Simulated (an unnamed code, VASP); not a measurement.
**RbBr in VASP and in the unnamed code**

Contents of INCAR:

```
SYSTEM = RbBr
PREC = Accurate
ENCUT = 500
EDIFF = 1E-6
ISMEAR = 0
SIGMA = 0.1
LREAL = .False.
LASPH = .True.
NELM = 120
ALGO = Normal
ISIF = 2
LWAVE = .False.
LCHARG = .False.
GGA = PE
NBANDS = 15
GGA_COMPAT = .False.
```

Contents of KPOINTS:

```
Automatic mesh
0
Gamma
  4 4 4
  0 0 0
```

File POSCAR:

```
RbBr
1.0
    0.0000000000      3.4559503595      3.4559503595
    3.4559503595      0.0000000000      3.4559503595
    3.4559503595      3.4559503595      0.0000000000
Rb Br
1 1
Direct
    0.0000000000      0.0000000000      0.0000000000
    0.5000000000      0.5000000000      0.5000000000
```

Input for the unnamed code:

```yaml
crystal:
  lattice:
    - [0.0, 3.4559503595, 3.4559503595]
    - [3.4559503595, 0.0, 3.4559503595]
    - [3.4559503595, 3.4559503595, 0.0]
  atoms:
    - { symbol: Rb, position: [0.0, 0.0, 0.0] }
    - { symbol: Br, position: [0.5, 0.5, 0.5] }
basis:
  ecutwfc: 420
kpoints:
  mp_grid: { grid: [4, 4, 4] }
hamiltonian:
  xc: pbe
scf:
  occupations: { method: gaussian, width: 0.1 }
output:
  forces: true
  stress: true
  eigenvalues: true
```

Alike in both runs: task single point; functional PBE; k mesh 4 × 4 × 4; occupations gaussian, width 0.1 eV; no spin polarisation.

```csv
,VASP,unnamed code
version,VASP 6.6.1,unnamed code
potentials or method,"VASP PAW PBE potentials, release 64 (Rb_sv, Br)","scalar-relativistic, plane waves, PAW"
plane-wave cutoff (eV),500,420
valence electrons in the cell,16,16
```

```csv
,VASP,unnamed code,unnamed code less VASP
gap on the k mesh at the Fermi level (eV),4.30,4.30,+0.003
least direct gap on the mesh (eV),4.30,4.30,+0.003
pressure (GPa),0.6,0.6,-0.02
```

Run times:

|  | VASP | unnamed code |
| --- | --- | --- |
| wall time | not given | 0.29 s |
| run on | 1 core | 4 threads |
| processor | Intel Xeon 8259CL | Arm Neoverse V2 |
| launch command | `mpirun -np 1 vasp_std > vasp.out` | `dft run input.yaml --threads 4 --pin off --max-ram 6144MiB --backend cpu --events-out ev --progress --plain --runs-dir out` |

Each run was timed once on a host shared with other jobs, which can slow it. A run may also have computed things that aren't shown. The unnamed code was a development build. These times show the scale of the cost.
